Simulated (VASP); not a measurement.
# MoH3 (P-1) in VASP: relaxation of cell and atoms with PBE

Aim: the relaxation of cell and atoms of MoH3 with PBE.

All numbers are computed with VASP 6.6.1; they aren't measurements. Logs are shortened: lines on timing, memory, paths and dates and some standing lists are left out, and cuts for length are marked.

### Step 1. The cell of the first run

The typed cell holds 8 atoms: a = 4.274 Å, b = 4.535 Å, c = 4.870 Å, α = 91.22°, β = 110.60°, γ = 105.31°.

The cell was generated, and may not be a known phase.

### Step 2. Relaxation of cell and atoms, PBE

Input file INCAR:

```
PREC = Accurate
ENCUT = 500
EDIFF = 1E-7
ISMEAR = 0
SIGMA = 0.15
LREAL = F
LASPH = T
NELM = 120
ALGO = Normal
ISIF = 3
LWAVE = F
LCHARG = F
GGA = PE
IBRION = 2
NSW = 36
EDIFFG = -0.08
GGA_COMPAT = F
NELMIN = 4
```

Input file KPOINTS:

```
Automatic mesh
0
Gamma
  3 3 3
```

Input file POSCAR:

```
MoH3
1.0
    4.2738139700      0.0000000000      0.0000000000
   -1.1971722000      4.3746131100      0.0000000000
   -1.7137372200     -0.5767610800      4.5221122000
H Mo
6 2
Direct
    0.0778810500      0.0112219100      0.3927867000
    0.9221189500      0.9887780900      0.6072133000
    0.1690077800      0.1037170700      0.5906767100
    0.8309922200      0.8962829300      0.4093232900
    0.0000000000      0.5000000000      0.5000000000
    0.5000000000      0.5000000000      0.0000000000
    0.0000000000      0.5000000000      0.0000000000
    0.5000000000      0.5000000000      0.5000000000
```

Potentials or basis: VASP PAW PBE potentials, release 64 (H, Mo_sv).

On the command line:

```sh
$ cat potpaw_PBE.64/H/POTCAR potpaw_PBE.64/Mo_sv/POTCAR > POTCAR
$ mpirun -np 1 vasp_std > vasp.out
```

OUTCAR:

```text
PREC = Accurate
   ENCUT = 500
   EDIFF = 1E-7
   ISMEAR = 0
   LREAL = F
   LASPH = T
   NELM = 120
   ISIF = 3
   GGA = PE
   IBRION = 2
   NSW = 36
   EDIFFG = -0.08
   NELMIN = 4

 ion  position               nearest neighbor table
   1  0.078  0.011  0.393-
   2  0.922  0.989  0.607-
   3  0.169  0.104  0.591-   8 2.13
   4  0.831  0.896  0.409-   8 2.13
   5  0.000  0.500  0.500-   8 2.14   8 2.14
   6  0.500  0.500  0.000-   7 2.14   7 2.14
   7  0.000  0.500  0.000-   6 2.14   6 2.14   8 2.61   8 2.61
   8  0.500  0.500  0.500-   3 2.13   4 2.13   5 2.14   5 2.14   7 2.61   7 2.61

  LATTYP: Found a triclinic cell.
 ALAT       =     4.5354670254
 B/A-ratio  =     2.2497521693
 C/A-ratio  =     1.8170024723
 COS(alpha) =     0.0039977901
 COS(beta)  =     0.4260806747
 COS(gamma) =     0.8787991694

  Lattice vectors:

 A1 = (  -1.1971722000,   4.3746131100,   0.0000000000)
 A2 = (  -4.1080816200,   8.1724651400,   4.5221122000)
 A3 = (   4.7903789900,   4.9513741900,  -4.5221122000)

Analysis of symmetry for initial positions (statically):
=====================================================================
 Subroutine PRICEL returns:
 Original cell was already a primitive cell.

 Routine SETGRP: Setting up the symmetry group for a
 triclinic supercell.

 Subroutine GETGRP returns: Found  2 space group operations
 (whereof  2 operations were pure point group operations)
 out of a pool of  2 trial point group operations.

The static configuration has the point symmetry S_2 .

Analysis of symmetry for dynamics (positions and initial velocities):
=====================================================================
 Subroutine PRICEL returns:
 Original cell was already a primitive cell.

 Routine SETGRP: Setting up the symmetry group for a
 triclinic supercell.

 Subroutine GETGRP returns: Found  2 space group operations
 (whereof  2 operations were pure point group operations)
 out of a pool of  2 trial point group operations.

The dynamic configuration has the point symmetry S_2 .

 Subroutine INISYM returns: Found  2 space group operations
 (whereof  2 operations are pure point group operations),
 and found     1 'primitive' translations

----------------------------------------------------------------------------------------

                                     Primitive cell

  volume of cell :      84.5467

  direct lattice vectors                    reciprocal lattice vectors
     4.273813970  0.000000000  0.000000000     0.233983043  0.064032633  0.096839035
    -1.197172200  4.374613110  0.000000000     0.000000000  0.228591643  0.029155129
    -1.713737220 -0.576761080  4.522112200     0.000000000  0.000000000  0.221135601

  length of vectors
     4.273813970  4.535467025  4.870220462     0.261201151  0.230443401  0.221135601

  position of ions in fractional coordinates (direct lattice)
     0.077881050  0.011221910  0.392786700
     0.922118950  0.988778090  0.607213300
     0.169007780  0.103717070  0.590676710
     0.830992220  0.896282930  0.409323290
     0.000000000  0.500000000  0.500000000
     0.500000000  0.500000000  0.000000000
     0.000000000  0.500000000  0.000000000
     0.500000000  0.500000000  0.500000000

  ion indices of the primitive-cell ions
   primitive index   ion index
                 1           1
                 2           2
                 3           3
                 4           4
                 5           5
                 6           6
                 7           7
                 8           8

----------------------------------------------------------------------------------------

 KPOINTS: Automatic mesh

Automatic generation of k-mesh.
 Grid dimensions read from file:
 generate k-points for:    3    3    3

 Generating k-lattice:

  Cartesian coordinates                     Fractional coordinates (reciprocal lattice)
     0.077994348  0.021344211  0.032279678     0.333333333  0.000000000  0.000000000
     0.000000000  0.076197214  0.009718376     0.000000000  0.333333333 -0.000000000
     0.000000000  0.000000000  0.073711867     0.000000000  0.000000000  0.333333333

  Length of vectors
     0.087067050  0.076814467  0.073711867

  Shift w.r.t. Gamma in fractional coordinates (k-lattice)
     0.000000000  0.000000000  0.000000000

 Subroutine IBZKPT returns following result:
 ===========================================

 Found     14 irreducible k-points:

 Following reciprocal coordinates:
            Coordinates               Weight
  0.000000  0.000000  0.000000      1.000000
  0.333333  0.000000  0.000000      2.000000
  0.000000  0.333333 -0.000000      2.000000
  0.333333  0.333333  0.000000      2.000000
 -0.333333  0.333333 -0.000000      2.000000
  0.000000  0.000000  0.333333      2.000000
  0.333333  0.000000  0.333333      2.000000
 -0.333333  0.000000  0.333333      2.000000
  0.000000  0.333333  0.333333      2.000000
  0.333333  0.333333  0.333333      2.000000
 -0.333333  0.333333  0.333333      2.000000
  0.000000 -0.333333  0.333333      2.000000
  0.333333 -0.333333  0.333333      2.000000
 -0.333333 -0.333333  0.333333      2.000000
   k-points           NKPTS =     14   k-points in BZ     NKDIM =     14   number of bands    NBANDS=     22
   number of dos      NEDOS =    301   number of ions     NIONS =      8
   total plane-waves  NPLWV =  41472
   dimension x,y,z NGX =    32 NGY =   36 NGZ =   36
   dimension x,y,z NGXF=    64 NGYF=   72 NGZF=   72
   ions per type =               6   2
   NGX,Y,Z   is equivalent  to a cutoff of  12.45, 13.20, 12.29 a.u.
   NGXF,Y,Z  is equivalent  to a cutoff of  24.90, 26.39, 24.58 a.u.
 SYSTEM =  unknown system
   PREC   = accura    normal or accurate (medium, high low for compatibility)
   ISTART =      0    job   : 0-new  1-cont  2-samecut
   ICHARG =      2    charge: 1-file 2-atom 10-const
   ISPIN  =      1    spin polarized calculation?
   LNONCOLLINEAR =      F non collinear calculations
   LSORBIT =      F    spin-orbit coupling
   LASPH  =      T    aspherical Exc in radial PAW
   ENCUT  =  500.0 eV  36.75 Ry    6.06 a.u.   7.79  8.27  8.88*2*pi/ulx,y,z
   NELM   =    120;   NELMIN=  4; NELMDL= -5     # of ELM steps
   EDIFF  = 0.1E-06   stopping-criterion for ELM
   LREAL  =      F    real-space projection
   EDIFFG = -.8E-01   stopping-criterion for IOM
   NSW    =     36    number of steps for IOM
   IBRION =      2    ionic relax: 0-MD 1-quasi-New 2-CG
   NFREE  =      1    steps in history (QN), initial steepest desc. (CG)
   ISIF   =      3    stress and relaxation
   ISYM   =      2    0-nonsym 1-usesym 2-fastsym
   POTIM  = 0.5000    time-step for ionic-motion
   TEBEG  =    0.0;   TEEND  =   0.0 temperature during run
   PSTRESS=    0.0 pullay stress
   NELECT =      34.0000    total number of electrons
   NUPDOWN=      -1.0000    fix difference up-down
   EMIN   =  10.00;   EMAX   =-10.00  energy-range for DOS
   EFERMI =   0.00;   METHOD = LEGACY
   ISMEAR =     0;   SIGMA  =   0.15  broadening in eV -4-tet -1-fermi 0-gaus
   EFERMI_NEDOS =   21; number of points for ismear=-14 and -15
   IALGO  =     38    algorithm
   IMIX   =      4    mixing-type and parameters
     AMIX     =   0.40;   BMIX     =  1.00
     AMIX_MAG =   1.60;   BMIX_MAG =  1.00
  volume/ion in A,a.u.               =      10.57        71.32
  Fermi-wavevector in a.u.,A,eV,Ry     =   1.208376  2.283500 19.866870  1.460174
  Thomas-Fermi vector in A             =   2.343986
   LORBIT       =      0    0 simple, 1 ext, 2 COOP (PROOUT), +10 PAW based schemes
   GGA     = PE    functional components
   LHFCALC =     F    Hartree Fock is set to
   AEXX    =    0.0000 exact exchange contribution
   IVDW    =     0    specifies the selected vdW correction
   LEPSILON=     F    determine dielectric tensor
   LRPA    =     F    only Hartree local field effects (RPA)
 conjugate gradient relaxation of ions
 non-spin polarized calculation
 Gauss-broadening in eV      SIGMA  =   0.15
  energy-cutoff  :      500.00
  volume of cell :       84.55
 maximum number of plane-waves:      2162
   NGX = 15   NGY = 17   NGZ = 17

--------------------------------------- Ionic step        1  -------------------------------------------

 number of electron      34.0000000 magnetization

 Free energy of the ion-electron system (eV)
  ---------------------------------------------------
  ext. energy  EPLUGINS =         0.00000000
  ---------------------------------------------------
  free energy    TOTEN  =       -32.54268048 eV

  energy without entropy =      -32.46686803  energy(sigma->0) =      -32.50477425

 E-fermi :   3.5455     XC(G=0):  -9.5211

 val. band max:        3.5301863518   @ k =  -0.3333   0.0000   0.3333
 cond. band min:       3.5526420878   @ k =   0.0000   0.3333   0.3333
 fundamental gap:      0.0224557360
 Fermi energy:         3.5454861116

 k-point     1 :       0.0000    0.0000    0.0000
  band No.  band energies     occupation
      1     -57.9099      2.00000
      2     -57.6707      2.00000
      3     -32.6246      2.00000
      4     -31.9681      2.00000
      5     -31.8930      2.00000
      6     -31.7196      2.00000
[... 458 lines left out ...]
  FREE ENERGIE OF THE ION-ELECTRON SYSTEM (eV)
  ---------------------------------------------------
  free  energy   TOTEN  =       -35.5875654447 eV

  energy  without entropy=      -35.5288357538  energy(sigma->0) =      -35.55820060

[... ionic steps 4 to 27 ...]

--------------------------------------- Ionic step       28  -------------------------------------------

 number of electron      34.0000001 magnetization

------------------------ aborting loop because EDIFF is reached ----------------------------------------

  FORCE on cell =-STRESS in cart. coord.  units (eV):
  Direction    XX          YY          ZZ          XY          YZ          ZX
  --------------------------------------------------------------------------------------
  -------------------------------------------------------------------------------------
  Total        0.4576443     -0.1022071      0.2876741     -0.1241543      0.0443394     -0.1849962
  in kB       10.3911670     -2.3206910      6.5318628     -2.8190185      1.0067610     -4.2004815
  external PRESSURE =       4.8674463 kB  Pullay stress =       0.0000000 kB
[... 69 lines left out ...]
  energy  without entropy=      -37.6020335806  energy(sigma->0) =      -37.62313388

--------------------------------------- Ionic step       30  -------------------------------------------

 number of electron      34.0000001 magnetization

 Free energy of the ion-electron system (eV)
  ---------------------------------------------------
  ext. energy  EPLUGINS =         0.00000000
  ---------------------------------------------------
  free energy    TOTEN  =       -37.64749124 eV

  energy without entropy =      -37.60488780  energy(sigma->0) =      -37.62618952

 E-fermi :   5.1905     XC(G=0): -10.1333

 val. band max:        5.1277239774   @ k =   0.3333   0.3333   0.0000
 cond. band min:       5.2077691039   @ k =   0.0000   0.0000   0.0000
 fundamental gap:      0.0800451265
 Fermi energy:         5.1904917571

 k-point     1 :       0.0000    0.0000    0.0000
  band No.  band energies     occupation
      1     -56.0843      2.00000
      2     -55.8403      2.00000
      3     -30.6131      2.00000
      4     -30.4747      2.00000
      5     -30.2372      2.00000
      6     -29.8137      2.00000
[... 374 lines left out ...]
  FREE ENERGIE OF THE ION-ELECTRON SYSTEM (eV)
  ---------------------------------------------------
  free  energy   TOTEN  =       -37.6474912361 eV

  energy  without entropy=      -37.6048877960  energy(sigma->0) =      -37.62618952

 reached required accuracy - stopping structural energy minimisation
```

It took 12 min on 1 thread of Intel Xeon (Emerald Rapids), shared host; peak memory 0.22 GiB.

Results:

* Free energy: -37.6475 eV
* Relaxed volume: 8.83 Å³/atom
* Relaxed cell: a = 3.566 Å, b = 5.203 Å, c = 4.162 Å, α = 105.27°, β = 90.17°, γ = 107.80°
* Space group after relaxing (to 0.1 Å): P-1 (No. 2)
* Energy gained by relaxing: 638.1 meV/atom
* Ionic steps: 30
* Pressure after relaxing: 0.1 GPa
* Largest force after relaxing: 0.065 eV/Å
* Band gap on the k mesh: zero (bands 17 and 18 overlap by 1.49 eV)

Forces on the atoms (eV/Å):
```
H   -0.029  0.039  0.043
H    0.029 -0.039 -0.043
H    0.012 -0.001 -0.047
H   -0.012  0.001  0.047
H    0.000  0.000  0.000
H    0.000  0.000  0.000
Mo   0.000  0.000  0.000
Mo   0.000  0.000  0.000
```

The path:
| step | energy change (eV) | largest force (eV/Å) | pressure (GPa) | volume (Å³) |
| --- | --- | --- | --- | --- |
| 1 | 0.0000 | 3.2060 | -14.88 | 84.55 |
| 2 | -2.3724 | 2.1957 | -9.22 | 73.09 |
| 3 | -3.0449 | 1.6081 | 9.58 | 62.34 |
| 4 | -3.0977 | 1.5772 | 3.46 | 64.74 |
| 5 | -3.6753 | 0.9290 | 1.47 | 64.95 |
| 6 | -4.0765 | 1.0263 | -0.35 | 65.02 |
| 7 | -4.5392 | 0.8016 | -0.92 | 64.78 |
| 8 | -4.7237 | 0.7063 | 0.33 | 64.23 |
| 9 | -4.7319 | 0.7008 | 1.68 | 63.84 |
| 10 | -4.7367 | 0.6997 | 1.19 | 63.97 |
| 11 | -4.8702 | 0.3237 | 0.18 | 64.96 |
| 12 | -4.8771 | 0.3432 | -0.04 | 65.22 |
| 13 | -4.9394 | 0.2500 | 1.24 | 65.53 |
| 14 | -4.9608 | 0.5192 | 2.55 | 65.80 |
| 15 | -4.9911 | 0.3947 | 1.44 | 66.51 |
| 16 | -5.0185 | 0.2598 | -1.19 | 68.22 |
| 17 | -5.0189 | 0.2472 | -0.89 | 68.02 |
| 18 | -5.0298 | 0.2214 | -0.57 | 67.94 |
| 19 | -5.0421 | 0.2242 | 0.33 | 67.71 |
| 20 | -5.0495 | 0.1639 | 0.10 | 67.82 |
| 21 | -5.0557 | 0.2897 | -0.35 | 68.05 |
| 22 | -5.0614 | 0.1980 | 0.08 | 68.02 |
| 23 | -5.0651 | 0.1361 | 0.81 | 67.97 |
| 24 | -5.0721 | 0.1152 | 0.60 | 68.31 |
| 25 | -5.0880 | 0.0855 | -0.02 | 69.32 |
| 26 | -5.0954 | 0.1653 | -1.26 | 71.37 |
| 27 | -5.0967 | 0.1128 | -0.89 | 70.77 |
| 28 | -5.1010 | 0.1726 | 0.49 | 70.56 |
| 29 | -5.1016 | 0.1209 | 0.14 | 70.61 |
| 30 | -5.1048 | 0.0648 | 0.11 | 70.64 |

Final structure:
```
H Mo
1.0
     3.51134   -0.20478    0.58719
    -1.24756    5.03169   -0.44556
    -0.73453   -0.96287    3.98214
H Mo
6 2
Cartesian
  0.7325 0.0864 1.3672
  0.7968 3.7776 2.7566
  0.5170 0.0799 2.1900
  1.0122 3.7841 1.9338
  -0.9910 2.0344 1.7683
  1.1319 2.4135 0.0708
  -0.6238 2.5158 -0.2228
  0.7646 1.9320 2.0619
```

Levels at points of the mesh, in eV from the Fermi level:
```csv
k point,band 13,band 14,band 15,band 16,band 17,band 18,band 19,band 20,band 21,band 22
"(0.00, 0.00, 0.00)",-3.51,-2.64,-1.35,0.02,1.22,1.44,1.57,1.59,3.11,3.44
```

Caveat: the k points lie up to 0.62 Å⁻¹ apart in the final cell, too coarse for converged energies and pressures of a metal; the volume moved by over 15 % at a fixed basis, so the end points are rough; the relaxation stopped at a loose force limit of 0.08 eV/Å, so its end isn't a converged minimum.

The gap in the log of VASP goes by the Fermi energy; the results here count the filled bands.